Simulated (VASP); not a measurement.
A run of VASP 6.6.1:

Contents of INCAR:

```
  PREC = Accurate
  ENCUT = 520
  EDIFF = 1E-7
  ISMEAR = -1
  SIGMA = 0.1
  LREAL = Auto
  LASPH = T
  NELM = 60
  ALGO = Normal
  ISIF = 2
  LWAVE = F
  LCHARG = F
  GGA = PE
  IVDW = 12
  NBANDS = 92
```

The input KPOINTS:

```
regular mesh
0
Gamma
  3 3 1
```

File POSCAR:

```
W4C4N
1.0
    5.7980000000      0.0000000000      0.0000000000
   -2.8990000000      5.0212150000      0.0000000000
    0.0000000000      0.0000000000     15.2456000000
W C N
8 8 2
Direct
    0.0000000000      0.0000000000      0.0655926956
   -0.0000285906     -0.0000354496      0.2531456289
   -0.0000000498      0.4999999004      0.0655926956
   -0.0000150112      0.4999748069      0.2531432676
    0.5000000000      0.0000000000      0.0655926956
    0.4999780921     -0.0000103561      0.2531742273
    0.4999999502      0.4999999004      0.0655926956
    0.4999572264      0.4999903410      0.2531342814
    0.3333415349      0.1666644428      0.1520788949
    0.3330796924      0.1666781845      0.3259768720
    0.3333318872      0.6666665339      0.1521262528
    0.3332812876      0.6666346691      0.3260519101
    0.8333140759      0.1666574723      0.1520887338
    0.8334733321      0.1666313830      0.3259852679
    0.8333119950      0.6666360632      0.1520706302
    0.8333434703      0.6668304384      0.3259611298
    0.7389637445      0.4721030667      0.5196811539
    0.6123585772      0.2534073924      0.5193306921
```

Potentials or basis: VASP PAW PBE potentials, release 64 (W_sv, C, N).

Command:

```bash
$ cat potpaw_PBE.64/W_sv/POTCAR potpaw_PBE.64/C/POTCAR potpaw_PBE.64/N/POTCAR > POTCAR
$ mpirun -np 1 vasp_std > vasp.out
```

Hardware: 1 thread of Intel(R) Xeon(R) Platinum 8559C (Emerald Rapids), with other jobs on the host.

Q: Estimate the wall time of this run.

A: Run time: 14 min on 1 thread of Intel(R) Xeon(R) Platinum 8559C (Emerald Rapids), on a shared host, peak memory 0.62 GiB. Counts: scf iterations 28, k points 5.
